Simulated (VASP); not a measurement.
# CdTeHCl in VASP: a series of runs

CdTeHCl is run at these levels: PBE+D3(BJ); tasks: single point.

All numbers are computed with VASP 6.6.1; they aren't measurements. Logs are shortened: lines on timing, memory, paths and dates and some standing lists are left out, and cuts for length are marked.

## (1) The cell of the first run

The cell holds a slab with vacuum, 4 atoms: a = 4.680 Å, b = 4.680 Å, c = 18.530 Å, α = 90.00°, β = 90.00°, γ = 120.00°.

## (2) Single point, PBE+D3(BJ)

The input, INCAR:

```
SYSTEM = CdTeHCl
ALGO = Normal ; DIPOL = 0.5 0.5 0.334
EDIFF = 1E-6 ; ENCUT = 400
GGA = PE ; GGA_COMPAT = .FALSE.
IDIPOL = 3 ; ISIF = 2
ISMEAR = 0 ; IVDW = 12
LASPH = .TRUE. ; LCHARG = .FALSE.
LDIPOL = .TRUE. ; LREAL = .FALSE.
LWAVE = .FALSE. ; NBANDS = 21
NELM = 120 ; NELMDL = -8
PREC = Accurate ; SIGMA = 0.05
```

The input, KPOINTS:

```
k-points
0
G
  6 6 1
  0 0 0
```

The input, POSCAR:

```
CdTeHCl
1.0
    4.6795476115      0.0000000000      0.0000000000
   -2.3397738057      4.0526071098      0.0000000000
    0.0000000000      0.0000000000     18.5299487558
Cd Te Cl H
1 1 1 1
Direct
    0.3333333333      0.6666666667      0.2444663402
    0.6666666667      0.3333333333      0.2158667600
    0.1760595046      0.5880298379      0.4387464241
   -0.1760595046      0.4119701621      0.4387464241
```

Potentials or basis: VASP PAW PBE potentials, release 64 (Cd, Te, Cl, H).

Launch:

```
$ cat potpaw_PBE.64/Cd/POTCAR potpaw_PBE.64/Te/POTCAR potpaw_PBE.64/Cl/POTCAR potpaw_PBE.64/H/POTCAR > POTCAR
$ mpirun -np 1 vasp_std > vasp.out
```

OUTCAR:

```text
SYSTEM = CdTeHCl
   EDIFF = 1E-6
   ENCUT = 400
   GGA = PE
   ISIF = 2
   ISMEAR = 0
   IVDW = 12
   LASPH = .TRUE.
   LREAL = .FALSE.
   NELM = 120
   NELMDL = -8
   PREC = Accurate
 IVDW          = 12

 ion  position               nearest neighbor table
   1  0.333  0.667  0.244-   2 2.75   2 2.75   2 2.75
   2  0.667  0.333  0.216-   1 2.75   1 2.75   1 2.75
   3  0.176  0.588  0.439-   4 1.43
   4  0.824  0.412  0.439-   3 1.43

  LATTYP: Found a hexagonal cell.
 ALAT       =     4.6795476115
 C/A-ratio  =     3.9597735282

  Lattice vectors:

 A1 = (   4.6795476115,   0.0000000000,   0.0000000000)
 A2 = (  -2.3397738057,   4.0526071098,   0.0000000000)
 A3 = (   0.0000000000,   0.0000000000,  18.5299487558)

Analysis of symmetry for initial positions (statically):
=====================================================================
 Subroutine PRICEL returns:
 Original cell was already a primitive cell.

 Routine SETGRP: Setting up the symmetry group for a
 hexagonal supercell.

 Subroutine GETGRP returns: Found  2 space group operations
 (whereof  2 operations were pure point group operations)
 out of a pool of 24 trial point group operations.

The static configuration has the point symmetry C_1h.

Analysis of symmetry for dynamics (positions and initial velocities):
=====================================================================
 Subroutine PRICEL returns:
 Original cell was already a primitive cell.

 Routine SETGRP: Setting up the symmetry group for a
 hexagonal supercell.

 Subroutine GETGRP returns: Found  2 space group operations
 (whereof  2 operations were pure point group operations)
 out of a pool of 24 trial point group operations.

The dynamic configuration has the point symmetry C_1h.

 Subroutine INISYM returns: Found  2 space group operations
 (whereof  2 operations are pure point group operations),
 and found     1 'primitive' translations

----------------------------------------------------------------------------------------

                                     Primitive cell

  volume of cell :     351.4088

[... 79 lines left out ...]
   NELM   =    120;   NELMIN=  2; NELMDL= -8     # of ELM steps
   EDIFF  = 0.1E-05   stopping-criterion for ELM
   LREAL  =      F    real-space projection
   EDIFFG = 0.1E-04   stopping-criterion for IOM
   NSW    =      0    number of steps for IOM
   IBRION =     -1    ionic relax: 0-MD 1-quasi-New 2-CG
   NFREE  =      0    steps in history (QN), initial steepest desc. (CG)
   ISIF   =      2    stress and relaxation
   ISYM   =      2    0-nonsym 1-usesym 2-fastsym
   POTIM  = 0.5000    time-step for ionic-motion
   TEBEG  =    0.0;   TEEND  =   0.0 temperature during run
   PSTRESS=    0.0 pullay stress
   NELECT =      26.0000    total number of electrons
   NUPDOWN=      -1.0000    fix difference up-down
   EMIN   =  10.00;   EMAX   =-10.00  energy-range for DOS
   EFERMI =   0.00;   METHOD = LEGACY
   ISMEAR =     0;   SIGMA  =   0.05  broadening in eV -4-tet -1-fermi 0-gaus
   EFERMI_NEDOS =   21; number of points for ismear=-14 and -15
   IALGO  =     38    algorithm
   IMIX   =      4    mixing-type and parameters
     AMIX     =   0.40;   BMIX     =  1.00
     AMIX_MAG =   1.60;   BMIX_MAG =  1.00
  volume/ion in A,a.u.               =      87.85       592.86
  Fermi-wavevector in a.u.,A,eV,Ry     =   0.687272  1.298755  6.426607  0.472342
  Thomas-Fermi vector in A             =   1.767739
   LORBIT       =      0    0 simple, 1 ext, 2 COOP (PROOUT), +10 PAW based schemes
   GGA     = PE    functional components
   LHFCALC =     F    Hartree Fock is set to
   AEXX    =    0.0000 exact exchange contribution
   IVDW    =    12    specifies the selected vdW correction
   LEPSILON=     F    determine dielectric tensor
   LRPA    =     F    only Hartree local field effects (RPA)
 non-spin polarized calculation
 Gauss-broadening in eV      SIGMA  =   0.05
  energy-cutoff  :      400.00
  volume of cell :      351.41
 maximum number of plane-waves:      6399
 NGX is ok and might be reduce to    32
   NGX = 15   NGY = 15   NGZ = 61

 number of electron      26.0000005 magnetization

 dipolmoment           0.000000      0.000000     -0.100861 electrons x Angstroem

 Free energy of the ion-electron system (eV)
  ---------------------------------------------------
  ext. energy  EPLUGINS =         0.00000000
  ---------------------------------------------------
  free energy    TOTEN  =       -10.26244043 eV

  energy without entropy =      -10.26244043  energy(sigma->0) =      -10.26244043

 E-fermi :  -2.9445     XC(G=0):  -3.2005

 val. band max:       -3.1661660200   @ k =   0.0000   0.0000   0.0000
 cond. band min:      -1.8786572959   @ k =   0.0000   0.0000   0.0000
 fundamental gap:      1.2875087241
 Fermi energy:        -2.9444823311

 k-point     1 :       0.0000    0.0000    0.0000
  band No.  band energies     occupation
      1     -19.4505      2.00000
      2     -13.5311      2.00000
      3     -11.1840      2.00000
      4     -11.1831      2.00000
      5     -10.9179      2.00000
      6     -10.9173      2.00000
[... 301 lines left out ...]
     20       3.9384      0.00000
     21       4.0127      0.00000

------------------------ aborting loop because EDIFF is reached ----------------------------------------

 vacuum level on the upper side and lower side of the slab       (xc-potential included)        -0.474         0.458

 Edisp (eV)   -0.43564

 E8    (eV) :    -0.1885

  FORCE on cell =-STRESS in cart. coord.  units (eV):
  Direction    XX          YY          ZZ          XY          YZ          ZX
  --------------------------------------------------------------------------------------
  -------------------------------------------------------------------------------------
  Total      -3.30473    -1.26170    -0.50277    -1.76931     0.05731     0.09926
  in kB     -15.06723    -5.75245    -2.29227    -8.06683     0.26128     0.45255
  external pressure =       -7.70 kB  Pullay stress =        0.00 kB

 VOLUME and BASIS-vectors are now :
 -----------------------------------------------------------------------------
  energy-cutoff  :      400.00
  volume of cell :      351.41
      direct lattice vectors                 reciprocal lattice vectors
     4.679547612  0.000000000  0.000000000     0.213695870  0.123377368  0.000000000
    -2.339773806  4.052607110  0.000000000     0.000000000  0.246754737  0.000000000
     0.000000000  0.000000000 18.529948756     0.000000000  0.000000000  0.053966690

 POSITION                                       TOTAL-FORCE (eV/Angst)
 -----------------------------------------------------------------------------------
     -0.00000      2.70174      4.52995        -0.009161     -0.005289      0.080372
      2.33977      1.35087      4.00000        -0.016060     -0.009272      0.004683
     -0.55198      2.38305      8.12995        -2.388702     -1.379118     -0.008930
      2.89175      1.66955      8.12995         2.413922      1.393679     -0.076125
 -----------------------------------------------------------------------------------
    total drift:                               -0.000010     -0.000474     -0.000748

  FREE ENERGIE OF THE ION-ELECTRON SYSTEM (eV)
  ---------------------------------------------------
  free  energy   TOTEN  =       -10.6980769529 eV

  energy  without entropy=      -10.6980769529  energy(sigma->0) =      -10.69807695

 vacuum level on the upper side and lower side of the slab         1.623         2.588
```

OSZICAR:

```text
N       E                     dE             d eps       ncg     rms          rms(c)
DAV:   1     0.174171312432E+03    0.17417E+03   -0.76674E+03   546   0.727E+02
DAV:   2     0.878455972693E+01   -0.16539E+03   -0.16025E+03   719   0.185E+02
DAV:   3    -0.103625658442E+02   -0.19147E+02   -0.19057E+02   711   0.695E+01
DAV:   4    -0.107717436465E+02   -0.40918E+00   -0.40894E+00   688   0.108E+01
DAV:   5    -0.107779503229E+02   -0.62067E-02   -0.62065E-02   806   0.123E+00
DAV:   6    -0.107780190597E+02   -0.68737E-04   -0.68737E-04   722   0.103E-01
DAV:   7    -0.107780200827E+02   -0.10230E-05   -0.10229E-05   790   0.120E-02
DAV:   8    -0.107780200939E+02   -0.11156E-07   -0.11230E-07   509   0.124E-03    0.780E+00
DAV:   9    -0.103124263703E+02    0.46559E+00   -0.10654E+00   631   0.781E+00    0.562E+00
DAV:  10    -0.102679154098E+02    0.44511E-01   -0.51461E-01   661   0.328E+00    0.145E+00
DAV:  11    -0.102625155510E+02    0.53999E-02   -0.46157E-02   611   0.174E+00    0.914E-01
DAV:  12    -0.102625854812E+02   -0.69930E-04   -0.54223E-03   667   0.545E-01    0.208E-01
DAV:  13    -0.102623964012E+02    0.18908E-03   -0.27545E-03   684   0.373E-01    0.631E-02
DAV:  14    -0.102624257990E+02   -0.29398E-04   -0.33422E-04   646   0.981E-02    0.360E-02
DAV:  15    -0.102624359387E+02   -0.10140E-04   -0.99914E-05   708   0.469E-02    0.158E-02
DAV:  16    -0.102624359996E+02   -0.60913E-07   -0.74528E-05   644   0.498E-02    0.104E-02
DAV:  17    -0.102624399636E+02   -0.39640E-05   -0.27058E-05   681   0.199E-02    0.636E-03
DAV:  18    -0.102624404349E+02   -0.47130E-06   -0.83025E-07   593   0.405E-03
   1 F= -.10698077E+02 E0= -.10698077E+02  d E =-.386697E-11
```

It took 82 s on 1 thread of Intel Xeon 8481C, shared host; peak memory 0.41 GiB.

What came out:

```yaml
Free_energy: -10.6981 eV
Largest_force: 2.788 eV/Å
Band_gap_on_the_k_mesh: 1.29 eV
Dispersion_energy_per_atom: -0.109 eV
```

Forces in eV/Å, atoms in the order of the input:
```
Cd  -0.009 -0.005  0.080
Te  -0.016 -0.009  0.005
Cl  -2.389 -1.379 -0.009
H    2.414  1.394 -0.076
```

Caveat: spin-orbit coupling is left out, which moves the levels of the heavy elements.

## (3) Single point, PBE+D3(BJ)

The input, INCAR:

```
SYSTEM = CdTeHCl
ALGO = Normal
DIPOL = 0.5 0.5 0.293
EDIFF = 1E-6
ENCUT = 400
GGA = PE
GGA_COMPAT = .False.
IDIPOL = 3
ISIF = 2
ISMEAR = 0
IVDW = 12
LASPH = .True.
LCHARG = .False.
LDIPOL = .True.
LREAL = .False.
LWAVE = .False.
NBANDS = 21
NELM = 120
NELMDL = -8
PREC = Accurate
SIGMA = 0.05
```

The input, KPOINTS:

```
k-points
0
Gamma
  6 6 1
  0 0 0
```

Changes to POSCAR since step 2:

```diff
@@ -10,3 +10,3 @@
     0.6666666667      0.3333333333      0.2158667600
-    0.1760595046      0.5880298379      0.4387464241
-   -0.1760595046      0.4119701621      0.4387464241
+    0.2692094177      0.6346048397      0.3567170553
+   -0.2692094177      0.3653951603      0.3567170553
```

Potentials or basis: VASP PAW PBE potentials, release 64 (Cd, Te, Cl, H).

Launch:

```
$ cat potpaw_PBE.64/Cd/POTCAR potpaw_PBE.64/Te/POTCAR potpaw_PBE.64/Cl/POTCAR potpaw_PBE.64/H/POTCAR > POTCAR
$ mpirun -np 1 vasp_std > vasp.out
```

Wall time 4 min (1 thread of Intel Xeon 8481C, shared host); peak memory 0.41 GiB.

It converged, with:

- Free energy: -8.0131 eV
- Largest force: 6.846 eV/Å
- Band gap on the k mesh: 0.99 eV
- Dispersion energy per atom: -0.147 eV

Forces on the atoms (eV/Å):
```
Cd   0.645  0.373 -5.568
Te  -0.102 -0.059  0.626
Cl  -1.166 -0.673  6.713
H    0.623  0.359 -1.770
```

Levels at points of the mesh, in eV from the valence-band top:
| k point | band 10 | band 11 | band 12 | band 13 | band 14 | band 15 | band 16 | band 17 |
| --- | --- | --- | --- | --- | --- | --- | --- | --- |
| (0.00, 0.00, 0.00) | -2.05 | -1.35 | -0.09 | 0.00 | 0.99 | 2.04 | 4.91 | 5.37 |
| (0.50, 0.00, 0.00) | -2.42 | -1.59 | -0.80 | -0.49 | 1.44 | 3.18 | 5.57 | 6.88 |
| (0.00, 0.50, 0.00) | -2.45 | -1.86 | -1.00 | -0.53 | 1.22 | 3.29 | 5.45 | 6.91 |

Caveat: spin-orbit coupling is left out, which moves the levels of the heavy elements.

## (4) Single point, PBE+D3(BJ)

The input, INCAR:

```
PREC = Accurate
ENCUT = 400
EDIFF = 1E-6
ISMEAR = 0
SIGMA = 0.05
LREAL = F
LASPH = T
NELM = 120
ALGO = Normal
ISIF = 2
LWAVE = F
LCHARG = F
LDIPOL = T
IDIPOL = 3
DIPOL = 0.5 0.5 0.334
GGA = PE
IVDW = 12
NBANDS = 21
GGA_COMPAT = F
NELMDL = -8
```

The input, KPOINTS:

```
Automatic mesh
0
Gamma
  6 6 1
```

Changes to POSCAR since step 3:

```diff
@@ -10,3 +10,3 @@
     0.6666666667      0.3333333333      0.2158667600
-    0.2692094177      0.6346048397      0.3567170553
-   -0.2692094177      0.3653951603      0.3567170553
+    0.2023388840      0.6011695404      0.4387464241
+   -0.2023388840      0.3988304596      0.4387464241
```

Launch:

```
$ cat potpaw_PBE.64/Cd/POTCAR potpaw_PBE.64/Te/POTCAR potpaw_PBE.64/Cl/POTCAR potpaw_PBE.64/H/POTCAR > POTCAR
$ mpirun -np 1 vasp_std > vasp.out
```

Wall time 2.2 min (1 thread of Intel Xeon 8481C, shared host); peak memory 0.41 GiB.

Results (log left out):

| Quantity | Value |
| --- | --- |
| Free energy | -9.9259 eV |
| Largest force | 4.061 eV/Å |
| Band gap on the k mesh | 0.53 eV |
| Dispersion energy per atom | -0.110 eV |

Forces in eV/Å, atoms in the order of the input:
```
Cd  -0.010 -0.006  0.107
Te  -0.013 -0.007  0.014
Cl  -3.493 -2.017 -0.030
H    3.516  2.030 -0.092
```

Levels at points of the mesh, in eV from the valence-band top:
| k point | band 9 | band 10 | band 11 | band 12 | band 13 | band 14 | band 15 | band 16 | band 17 | band 18 |
| --- | --- | --- | --- | --- | --- | --- | --- | --- | --- | --- |
| (0.00, 0.00, 0.00) | -3.45 | -3.11 | -1.26 | 0.00 | 0.00 | 0.53 | 1.31 | 4.50 | 4.97 | 5.35 |
| (0.50, 0.00, 0.00) | -3.80 | -3.22 | -3.18 | -1.08 | -0.36 | 2.05 | 2.61 | 3.70 | 5.85 | 6.03 |
| (0.00, 0.50, 0.00) | -3.78 | -3.42 | -3.22 | -1.08 | -0.35 | 1.30 | 2.63 | 3.64 | 6.05 | 6.32 |

Caveat: semilocal functionals underestimate gaps, and a narrow one can read as zero; spin-orbit coupling is left out, which moves the levels of the heavy elements.

## (5) Single point, PBE+D3(BJ)

The input, INCAR:

```
ALGO = Normal
DIPOL = 0.5 0.5 0.307
EDIFF = 1E-6
ENCUT = 400
GGA = PE
GGA_COMPAT = False
IDIPOL = 3
ISIF = 2
ISMEAR = 0
IVDW = 12
LASPH = True
LCHARG = False
LDIPOL = True
LREAL = False
LWAVE = False
NBANDS = 21
NELM = 120
NELMDL = -8
PREC = Accurate
SIGMA = 0.05
```

The input, KPOINTS:

```
k-points
0
Gamma
  6 6 1
```

Changes to POSCAR since step 4:

```diff
@@ -10,3 +10,3 @@
     0.6666666667      0.3333333333      0.2158667600
-    0.2023388840      0.6011695404      0.4387464241
-   -0.2023388840      0.3988304596      0.4387464241
+    0.2338001129      0.6169001702      0.3847797341
+   -0.2338001129      0.3830998298      0.3847797341
```

Launch:

```
$ cat potpaw_PBE.64/Cd/POTCAR potpaw_PBE.64/Te/POTCAR potpaw_PBE.64/Cl/POTCAR potpaw_PBE.64/H/POTCAR > POTCAR
$ mpirun -np 1 vasp_std > vasp.out
```

Wall time 3.1 min (1 thread of Intel Xeon 8481C, shared host); peak memory 0.41 GiB.

The run converged. Its results:

```yaml
Free_energy: -9.2210 eV
Largest_force: 2.687 eV/Å
Band_gap_on_the_k_mesh: 0.38 eV
Dispersion_energy_per_atom: -0.135 eV
```

Forces on the atoms (eV/Å):
```
Cd   0.031  0.018 -0.023
Te  -0.096 -0.055  0.089
Cl  -2.179 -1.258  0.647
H    2.243  1.295 -0.713
```

Levels at points of the mesh, in eV from the valence-band top:
```csv
k point,band 11,band 12,band 13,band 14,band 15,band 16
"(0.00, 0.00, 0.00)",-0.98,-0.03,0.00,0.38,1.58,5.18
"(0.50, 0.00, 0.00)",-2.36,-1.04,-0.37,1.44,2.96,4.64
"(0.00, 0.50, 0.00)",-2.52,-1.08,-0.36,0.92,3.04,4.44
```

Caveat: semilocal functionals underestimate gaps, and a narrow one can read as zero; spin-orbit coupling is left out, which moves the levels of the heavy elements.

## (6) Single point, PBE+D3(BJ)

The input, INCAR:

```
  ALGO = Normal
  DIPOL = 0.5 0.5 0.285
  EDIFF = 1E-6
  ENCUT = 400
  GGA = PE
  GGA_COMPAT = False
  IDIPOL = 3
  ISIF = 2
  ISMEAR = 0
  IVDW = 12
  LASPH = True
  LCHARG = False
  LDIPOL = True
  LREAL = False
  LWAVE = False
  NBANDS = 21
  NELM = 120
  NELMDL = -8
  PREC = Accurate
  SIGMA = 0.05
```

KPOINTS is that of step 5.

Changes to POSCAR since step 5:

```diff
@@ -10,3 +10,3 @@
     0.6666666667      0.3333333333      0.2158667600
-    0.2338001129      0.6169001702      0.3847797341
-   -0.2338001129      0.3830998298      0.3847797341
+    0.1591568051      0.5795784800      0.3394477145
+   -0.1591568051      0.4204215200      0.3394477145
```

Potentials or basis: VASP PAW PBE potentials, release 64 (Cd, Te, Cl, H).

Launch:

```
$ cat potpaw_PBE.64/Cd/POTCAR potpaw_PBE.64/Te/POTCAR potpaw_PBE.64/Cl/POTCAR potpaw_PBE.64/H/POTCAR > POTCAR
$ mpirun -np 1 vasp_std > vasp.out
```

Wall time 1.8 min (1 thread of Intel Xeon 8481C, shared host); peak memory 0.41 GiB.

It converged, with:

| Property | Result |
| --- | --- |
| Free energy | -6.3250 eV |
| Largest force | 16.935 eV/Å |
| Band gap on the k mesh | 1.71 eV |
| Dispersion energy per atom | -0.142 eV |

Forces on the atoms (eV/Å):
```
Cd    5.178   2.989 -14.451
Te   -1.263  -0.729  -1.644
Cl   -2.369  -1.368  16.713
H    -1.546  -0.892  -0.618
```

Levels at points of the mesh, in eV from the valence-band top:
```csv
k point,band 9,band 10,band 11,band 12,band 13,band 14,band 15,band 16,band 17,band 18
"(0.00, 0.00, 0.00)",-4.87,-4.64,-1.27,-0.41,0.00,1.71,2.61,3.53,4.65,4.98
"(0.50, 0.00, 0.00)",-5.94,-4.88,-1.95,-1.14,-0.44,2.04,4.00,4.75,5.26,6.14
"(0.00, 0.50, 0.00)",-5.65,-4.69,-2.81,-1.37,-0.26,2.56,3.39,4.93,5.36,5.89
```

Caveat: spin-orbit coupling is left out, which moves the levels of the heavy elements.

## (7) Summary

| cell | gap on the mesh (eV) | largest force (eV/Å) |
| --- | --- | --- |
| as given, atomic positions A | 1.29 | 2.79 |
| as given, atomic positions B | 0.99 | 6.85 |
| as given, atomic positions C | 0.53 | 4.06 |
| as given, atomic positions D | 0.38 | 2.69 |
| as given, atomic positions E | 1.71 | 16.94 |

Alike in all rows: task single point; level PBE+D3(BJ); potentials or basis VASP PAW PBE potentials, release 64 (Cd, Te, Cl, H); no spin polarisation; k mesh 6 × 6 × 1; cutoff (eV) 400; smearing gaussian 0.05 eV.

Caveats: spin-orbit coupling is left out, which moves the levels of the heavy elements; semilocal functionals underestimate gaps, and a narrow one can read as zero (at least some runs).

Absolute energies hang on the potentials; compare differences alone.
